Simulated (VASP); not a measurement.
Runs of VASP 6.6.1 on B6Cl. The structure is that of space group Fm-3m (No. 225), or close to it. The cells are those of the table. The cell was generated, and may not be a known phase.

```csv
task,cell,k mesh,gap on the mesh (eV),pressure (GPa)
single point,"a = 4.300 Å, angles 60.0°, 7 atoms",4 × 4 × 4,none,0.3
single point,"a = 4.300 Å, angles 60.0°, 7 atoms",6 × 6 × 6,none,(a)
single point,"a = 4.313 Å, angles 60.0°, 7 atoms",10 × 10 × 10,none,0.4
relaxation of cell and atoms,"relaxed from a = 4.300 Å, angles 60.0°, 7 atoms",6 × 6 × 6,none,0.0
```

Alike in all rows: level PBE; potentials or basis VASP PAW PBE potentials, release 64 (B, Cl); no spin polarisation; cutoff (eV) 500; smearing gaussian 0.1 eV.

Problem. Fill in the values left out.

Solution. (a) 0.9.

Caveats: some runs use coarse meshes; an odd number of electrons without spin polarisation forces a metal; a magnetic or distorted state may lie lower; the highest band is partly filled, so the run has too few bands (at least some runs).

A gap of «none» marks levels without a gap at the run's occupations.

Wall-clock times with 7 atoms in the input: PBE cell relaxation, 24 s; PBE single point (3 runs), 13 to 42 s each. They ran on one MPI rank of Intel Xeon (Emerald Rapids) or Intel Xeon 8481C. Launch command: `mpirun -np 1 vasp_std > vasp.out`. Each time covers all that its run computed. The hosts were shared, so the times are rough.
